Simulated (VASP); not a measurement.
Write the native input for VASP 6.6.1 that does the following.

```yaml
Task: single point
Functional: LDA
Potentials_or_basis: VASP PAW LDA potentials, release 64 (Cd, B, H)
Cutoff: 520 eV
k_mesh: 2 × 2 × 2
Occupations: fermi-dirac, width 0.05 eV
Spin: no spin polarisation
Dipole_correction: no
Further_INCAR_settings: LREAL = Auto; ALGO = Normal; EDIFF = 1e-06; NBANDS = 43
```

The structure of CdB2H8 lies in POSCAR:

```
CdB2H8
1.0
    5.9234150000      0.0000000000      0.0000000000
    0.0000000000      5.9234150000      0.0000000000
    0.0000000000      0.0000000000      6.2339020000
Cd B H
2 4 16
Direct
    0.4994753871      0.4872020616      0.4946500603
    0.0159198705     -0.0026336159      0.9890434595
    0.2446392833      0.7596800157      0.7291259952
    0.7790269633      0.2362994995      0.7665824711
    0.7145709021      0.7546997804      0.2878453976
    0.2375487789      0.2416342600      0.2337380344
    0.0431845481      0.7341879642      0.7715873621
    0.8484463776      0.3228542994      0.9493411991
    0.5612471860      0.6996977250      0.1750268131
    0.4479341731      0.2255286857      0.2801616066
    0.3277332417      0.9478147319      0.7463062461
    0.8038437287      0.0337474244      0.7361200096
    0.8005685909      0.5673416433      0.3936860092
    0.1455579256      0.3823638897      0.3578015824
    0.3705295003      0.6586234461      0.8542643115
    0.5640833877      0.2690677591      0.7486643197
    0.6650386644      0.9052379413      0.4338213851
    0.1738017681      0.0538034225      0.2805465983
    0.2327542473      0.7444185491      0.5305505284
    0.8864481047      0.3185493503      0.6237345406
    0.8959021105      0.7613682310      0.2005806315
    0.2557815044      0.3386897592      0.0622723938
```

These files were run (other wordings do the same):

INCAR

```
PREC = Accurate
ENCUT = 520
EDIFF = 1E-6
ISMEAR = -1
SIGMA = 0.05
LREAL = Auto
LASPH = True
NELM = 100
ALGO = Normal
ISIF = 2
LWAVE = False
LCHARG = False
NBANDS = 43
```

KPOINTS

```
Automatic mesh
0
Gamma
  2 2 2
```

Potentials or basis: VASP PAW LDA potentials, release 64 (Cd, B, H).

Run with:

```sh
$ cat potpaw_LDA.64/Cd/POTCAR potpaw_LDA.64/B/POTCAR potpaw_LDA.64/H/POTCAR > POTCAR
$ mpirun -np 1 vasp_std > vasp.out
```

Results of the run:

The pressure is -3.5 GPa. The largest force is 2.557 eV/Å. The band gap on the k mesh is 2.78 eV, indirect (least direct gap 2.90 eV).

Caveat: the k points lie up to 0.53 Å⁻¹ apart; forces of over 1 eV/Å act on the atoms, so gaps and moduli don't describe the material at rest.

Wall time 46 s on 1 thread of Intel(R) Xeon(R) 6975P-C (Granite Rapids), on a shared host, peak memory 0.28 GiB.
